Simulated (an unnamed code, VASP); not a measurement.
Two plane-wave programs on BP

Contents of INCAR:

```
SYSTEM = BP
PREC = Accurate ; ENCUT = 500
EDIFF = 1E-6 ; ISMEAR = 1
SIGMA = 0.053 ; LREAL = .FALSE.
LASPH = .TRUE. ; NELM = 120
ALGO = Normal ; ISIF = 2
LWAVE = .FALSE. ; LCHARG = .FALSE.
GGA = PE ; NBANDS = 11
GGA_COMPAT = .FALSE.
```

Contents of KPOINTS:

```
Automatic mesh
0
G
  7 7 7
  0 0 0
```

The input POSCAR:

```
BP
1.0
    0.0000000000      2.3783720000      2.3783720000
    2.3783720000      0.0000000000      2.3783720000
    2.3783720000      2.3783720000      0.0000000000
P B
1 1
Direct
    0.2500000000      0.2500000000      0.2500000000
    0.0000000000      0.0000000000      0.0000000000
```

Input for the unnamed code:

```yaml
crystal:
  lattice:
    - [0.0, 2.378372, 2.378372]
    - [2.378372, 0.0, 2.378372]
    - [2.378372, 2.378372, 0.0]
  atoms:
    - { symbol: P, position: [0.25, 0.25, 0.25] }
    - { symbol: B, position: [0.0, 0.0, 0.0] }
  symmetry: { tolerance: 0.0003 }
kpoints:
  mp_grid: { grid: [7, 7, 7], shift: [0, 0, 0] }
magnetization:
  spin_polarized: false
scf:
  occupations: { method: methfessel_paxton, width: 0.053 }
  n_extra_bands: 1
hamiltonian:
  pseudopotentials: { kind: paw }
  xc: pbe
basis:
  ecutwfc: 420
output:
  forces: true
  stress: true
  eigenvalues: true
```

Alike in both runs: task single point; functional PBE; k mesh 7 × 7 × 7; occupations methfessel-paxton of order 1, width 0.053 eV; no spin polarisation.

```csv
,VASP,unnamed code
version,VASP 6.6.1,unnamed code
potentials or method,"VASP PAW PBE potentials, release 64 (P, B), cutoff 500 eV",PAW plane waves
valence electrons in the cell,8,8
```

```tsv
	VASP	unnamed code	unnamed code less VASP
gap on the k mesh at the Fermi level (eV)	1.44	1.44	+0.003
pressure (GPa)	-16.9	-16.7	+0.14
```

With one functional, cell and mesh, what is left measures potentials, basis and numerics.
